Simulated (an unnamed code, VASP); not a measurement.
# AlCu3: VASP beside the unnamed code

Contents of INCAR:

```
SYSTEM = AlCu3
PREC     = Accurate       ! precision mode
ENCUT    = 520            ! plane-wave cutoff, eV
EDIFF    = 1E-6           ! SCF threshold, eV
ISMEAR   = 0              ! smearing method
SIGMA    = 0.15           ! smearing width, eV
LREAL    = .FALSE.        ! projectors in reciprocal space
LASPH    = .TRUE.         ! aspherical terms in the spheres
NELM     = 100            ! most SCF steps
ALGO     = Fast           ! electronic algorithm
ISIF     = 2              ! what is computed and relaxed
LWAVE    = .FALSE.        ! write WAVECAR
LCHARG   = .FALSE.        ! write CHGCAR
NBANDS   = 26             ! bands
```

KPOINTS

```
regular mesh
0
G
  12 12 12
  0 0 0
```

POSCAR

```
AlCu3
1.0
    3.6787514798      0.0000000000      0.0000000000
    0.0000000000      3.6787514798      0.0000000000
    0.0000000000      0.0000000000      3.6787514798
Al Cu
1 3
Direct
    0.0000000000      0.0000000000      0.0000000000
    0.5000000000      0.4732517947      0.0000000000
    0.5000000000      0.0000000000      0.5000000000
    0.0000000000      0.5267482053      0.5000000000
```

Input for the unnamed code:

```yaml
crystal:
  lattice:
    - [3.6787514798, 0.0, 0.0]
    - [0.0, 3.6787514798, 0.0]
    - [0.0, 0.0, 3.6787514798]
  atoms:
    - { symbol: Al, position: [0.0, 0.0, 0.0] }
    - { symbol: Cu, position: [0.5, 0.4732517947, 0.0] }
    - { symbol: Cu, position: [0.5, 0.0, 0.5] }
    - { symbol: Cu, position: [0.0, 0.5267482053, 0.5] }
basis:
  ecutwfc: 520.0
kpoints:
  mp_grid: { grid: [12, 12, 12] }
hamiltonian:
  xc: lda
  pseudopotentials: { kind: paw, paw: { folder: soft_1 } }
scf:
  occupations: { method: gaussian, width: 0.15 }
output:
  forces: true
  stress: true
  eigenvalues: true
```

Change from the starting cell: mode 5 frozen in at -0.096 Å, equal normal strain along x, y and z +0.0250.

Alike in both runs: task single point; functional LDA; k mesh 12 × 12 × 12; occupations gaussian, width 0.15 eV; no spin polarisation.

|  | VASP | unnamed code |
| --- | --- | --- |
| version | VASP 6.6.1 | unnamed code |
| potentials or method | VASP PAW LDA potentials, release 64 (Al, Cu), cutoff 520 eV | scalar-relativistic, plane waves, PAW |
| valence electrons in the cell | 36 | 60 |

The unnamed code gave:

| Quantity | Value |
| --- | --- |
| gap on the k mesh at the Fermi level (eV) | none |
| pressure (GPa) | -9.7 |
| traceless stress, the component that is largest in VASP (GPa) | 0.12 |
| rms of the force components (eV/Å) | 0.189 |

**Question.** Which values does VASP return?

**Answer.** gap on the k mesh at the Fermi level (eV): none; pressure (GPa): -9.5; traceless stress, the component that is largest in VASP (GPa): 0.12; rms of the force components (eV/Å): 0.192.

LDA's correlation is that of Perdew and Zunger in VASP and of Perdew and Wang (1992) in the unnamed code. Atom by atom the forces differ by 0.003 eV/Å (rms over components). A gap of «none» marks a metal or a gap that the smearing closes. VASP's potentials hold 36 valence electrons a cell and the unnamed code's 60, so a difference there can come from the potentials and not from the codes.

Run times:

- unnamed code: 34 s of wall time on 2 threads of an Arm Neoverse V1, started by `dft run input.yaml --threads 2 --pin off --max-ram 4096MiB --backend cpu --events-out ev --progress --plain --runs-dir out`.

Each run was timed once on a host shared with other jobs, which can slow it. A time includes anything else that the run computed. The unnamed code was a development build. These times show the scale of the cost.
